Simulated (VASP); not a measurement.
# Dy3GaS2 (P6/mmm) in VASP: notebook, part 2 of 2

VASP 6.6.1. Earlier steps stand in the parts before.

## 3. Relaxation of cell and atoms, PBE

This run uses another cell than the first one, of 23.56 Å³/atom.

Contents of INCAR:

```
SYSTEM = Dy3GaS2
PREC = Accurate ; ENCUT = 500
EDIFF = 1E-7 ; ISMEAR = 0
SIGMA = 0.2 ; LREAL = .False.
LASPH = .True. ; NELM = 200
ALGO = Normal ; ISIF = 3
LWAVE = .False. ; LCHARG = .False.
GGA = PE ; IBRION = 2
NSW = 36 ; EDIFFG = -0.08
GGA_COMPAT = .False. ; NELMIN = 4
LMAXMIX = 6
```

Contents of KPOINTS:

```
Automatic mesh
0
Gamma
  3 3 4
  0 0 0
```

Contents of POSCAR:

```
Dy3GaS2
1.0
    6.2577059300      0.0000000000      0.0000000000
   -3.1288529600      5.4193323000      0.0000000000
    0.0000000000      0.0000000000      4.1690966600
Dy Ga S
3 1 2
Direct
    0.5000000000      0.0000000000      0.5000000000
    0.0000000000      0.5000000000      0.5000000000
    0.5000000000      0.5000000000      0.5000000000
    0.0000000000      0.0000000000      0.0000000000
    0.6666666700      0.3333333300      0.0000000000
    0.3333333300      0.6666666700      0.0000000000
```

Potentials or basis: VASP PAW PBE potentials, release 64 (Dy_3, Ga_d, S), 4f in core.

Command:

```bash
$ cat potpaw_PBE.64/Dy_3/POTCAR potpaw_PBE.64/Ga_d/POTCAR potpaw_PBE.64/S/POTCAR > POTCAR
$ mpirun -np 1 vasp_std > vasp.out
```

OUTCAR:

```text
SYSTEM = Dy3GaS2
   PREC = Accurate
   ENCUT = 500
   EDIFF = 1E-7
   ISMEAR = 0
   LREAL = .False.
   LASPH = .True.
   NELM = 200
   ISIF = 3
   GGA = PE
   IBRION = 2
   NSW = 36
   EDIFFG = -0.08
   NELMIN = 4

 ion  position               nearest neighbor table
   1  0.500  0.000  0.500-   5 2.76   6 2.76   5 2.76   6 2.76   3 3.13   3 3.13   2 3.13   2 3.13

   2  0.000  0.500  0.500-   5 2.76   6 2.76   5 2.76   6 2.76   1 3.13   1 3.13   3 3.13   3 3.13

   3  0.500  0.500  0.500-   5 2.76   6 2.76   5 2.76   6 2.76   1 3.13   1 3.13   2 3.13   2 3.13

   4  0.000  0.000  0.000-
   5  0.667  0.333  0.000-   1 2.76   1 2.76   2 2.76   2 2.76   3 2.76   3 2.76
   6  0.333  0.667  0.000-   1 2.76   1 2.76   2 2.76   2 2.76   3 2.76   3 2.76

  LATTYP: Found a hexagonal cell.
 ALAT       =     6.2577059300
 C/A-ratio  =     0.6662340331

  Lattice vectors:

 A1 = (   6.2577059300,   0.0000000000,   0.0000000000)
 A2 = (  -3.1288529600,   5.4193323000,   0.0000000000)
 A3 = (   0.0000000000,   0.0000000000,   4.1690966600)

Analysis of symmetry for initial positions (statically):
=====================================================================
 Subroutine PRICEL returns:
 Original cell was already a primitive cell.

 Routine SETGRP: Setting up the symmetry group for a
 hexagonal supercell.
[... 131 lines left out ...]
     AMIX_MAG =   1.60;   BMIX_MAG =  1.00
  volume/ion in A,a.u.               =      23.56       159.02
  Fermi-wavevector in a.u.,A,eV,Ry     =   1.172938  2.216531 18.718665  1.375783
  Thomas-Fermi vector in A             =   2.309359
   LORBIT       =      0    0 simple, 1 ext, 2 COOP (PROOUT), +10 PAW based schemes
   GGA     = PE    functional components
   LHFCALC =     F    Hartree Fock is set to
   AEXX    =    0.0000 exact exchange contribution
   IVDW    =     0    specifies the selected vdW correction
   LEPSILON=     F    determine dielectric tensor
   LRPA    =     F    only Hartree local field effects (RPA)
 conjugate gradient relaxation of ions
 non-spin polarized calculation
 Gauss-broadening in eV      SIGMA  =   0.20
  energy-cutoff  :      500.00
  volume of cell :      141.38
 maximum number of plane-waves:      3612
 NGX is ok and might be reduce to    48
   NGX = 23   NGY = 23   NGZ = 15

--------------------------------------- Ionic step        1  -------------------------------------------

 number of electron      51.9999998 magnetization

 Free energy of the ion-electron system (eV)
  ---------------------------------------------------
  ext. energy  EPLUGINS =         0.00000000
  ---------------------------------------------------
  free energy    TOTEN  =       -29.64709315 eV

  energy without entropy =      -29.56826513  energy(sigma->0) =      -29.60767914

 E-fermi :   4.8133     XC(G=0): -10.2043

 val. band max:        4.6139946805   @ k =   0.3333   0.0000   0.2500
 cond. band min:       4.8382536010   @ k =   0.3333   0.0000   0.2500
 fundamental gap:      0.2242589204
 Fermi energy:         4.8132555005
[... 896 lines left out ...]
--------------------------------------- Ionic step        8  -------------------------------------------

 number of electron      52.0000007 magnetization

 Free energy of the ion-electron system (eV)
  ---------------------------------------------------
  ext. energy  EPLUGINS =         0.00000000
  ---------------------------------------------------
  free energy    TOTEN  =       -30.76809792 eV

  energy without entropy =      -30.65926820  energy(sigma->0) =      -30.71368306

 E-fermi :   4.3562     XC(G=0):  -9.7752

 val. band max:        4.2747945510   @ k =   0.3333   0.0000   0.2500
 cond. band min:       4.3825411731   @ k =   0.3333   0.0000   0.5000
 fundamental gap:      0.1077466222
 Fermi energy:         4.3561651576
[... 337 lines left out ...]
  FREE ENERGIE OF THE ION-ELECTRON SYSTEM (eV)
  ---------------------------------------------------
  free  energy   TOTEN  =       -30.7680979167 eV

  energy  without entropy=      -30.6592682037  energy(sigma->0) =      -30.71368306

 reached required accuracy - stopping structural energy minimisation
```

OSZICAR:

```text
N       E                     dE             d eps       ncg     rms          rms(c)
DAV:   1     0.391830261201E+03    0.39183E+03   -0.23369E+04   613   0.176E+03
DAV:   2     0.321341968279E+02   -0.35970E+03   -0.35272E+03   558   0.512E+02
DAV:   3    -0.263592953056E+02   -0.58493E+02   -0.57296E+02   774   0.139E+02
[... 89 lines left out ...]
DAV:   5    -0.307681031871E+02    0.13894E-03   -0.46434E-04   806   0.111E-01    0.460E-02
DAV:   6    -0.307680998056E+02    0.33815E-05   -0.67290E-05   657   0.494E-02    0.211E-02
DAV:   7    -0.307680982440E+02    0.15617E-05   -0.59311E-06   696   0.135E-02    0.403E-03
DAV:   8    -0.307680979071E+02    0.33683E-06   -0.94361E-07   638   0.428E-03    0.197E-03
DAV:   9    -0.307680979167E+02   -0.95997E-08   -0.27111E-07   443   0.244E-03
   8 F= -.30768098E+02 E0= -.30713683E+02  d E =-.374192E-02
```

It took 4.3 min on 1 thread of Intel Xeon Platinum 8488C (Sapphire Rapids), shared host; peak memory 0.29 GiB.

Results:

- Free energy: -30.7681 eV
- Relaxed volume: 25.78 Å³/atom
- Relaxed cell: a = 7.045 Å, b = 7.045 Å, c = 3.599 Å, α = 90.00°, β = 90.00°, γ = 120.00°
- Space group after relaxing (to 0.1 Å): P6/mmm (No. 191)
- Energy gained by relaxing: 186.8 meV/atom
- Ionic steps: 8
- Pressure after relaxing: 0.0 GPa
- Band gap on the k mesh: zero (bands 26 and 27 overlap by 1.17 eV)

Stress tensor (GPa, compression positive):
```
 0.05  0.00  0.00
 0.00  0.05  0.00
 0.00  0.00 -0.06
```

The path:
```csv
step,energy change (eV),largest force (eV/Å),pressure (GPa),volume (Å³)
1,0.0000,0.0000,4.01,141.38
2,-0.6891,0.0000,-0.66,153.35
3,-0.8369,0.0000,-2.64,160.04
4,-0.8602,0.0000,-3.41,162.96
5,-1.1166,0.0000,0.72,152.97
6,-1.1173,0.0000,0.50,153.39
7,-1.1173,0.0000,0.40,153.59
8,-1.1210,0.0000,0.02,154.71
```

Final structure:
```
Dy Ga S
1.0
     7.04547    0.00000    0.00000
    -3.52274    6.10156    0.00000
     0.00000    0.00000    3.59884
Dy Ga S
3 1 2
Direct
  0.50000 0.00000 0.50000
  0.00000 0.50000 0.50000
  0.50000 0.50000 0.50000
  0.00000 0.00000 0.00000
  0.66667 0.33333 0.00000
  0.33333 0.66667 0.00000
```

Levels at points of the mesh, in eV from the Fermi level:
```csv
k point,band 24,band 25,band 26,band 27,band 28,band 29,band 30,band 31
"(0.00, 0.00, 0.00)",-1.81,-0.55,-0.55,-0.09,-0.09,0.85,1.68,1.68
"(0.00, 0.00, 0.50)",-1.99,-0.61,-0.61,-0.46,-0.46,2.14,3.05,3.06
```

Caveat: the k points lie up to 0.44 Å⁻¹ apart in the final cell, too coarse for converged energies and pressures of a metal; spin-orbit coupling is left out, which moves the levels of the heavy elements; the 4f electrons are frozen in the core, so they carry no moment and show no levels; the run has no spin polarisation. Spin polarisation is off, so any magnetic state and its effect on volume and gap are missing.

The gap in the log of VASP goes by the Fermi energy; the results here count the filled bands.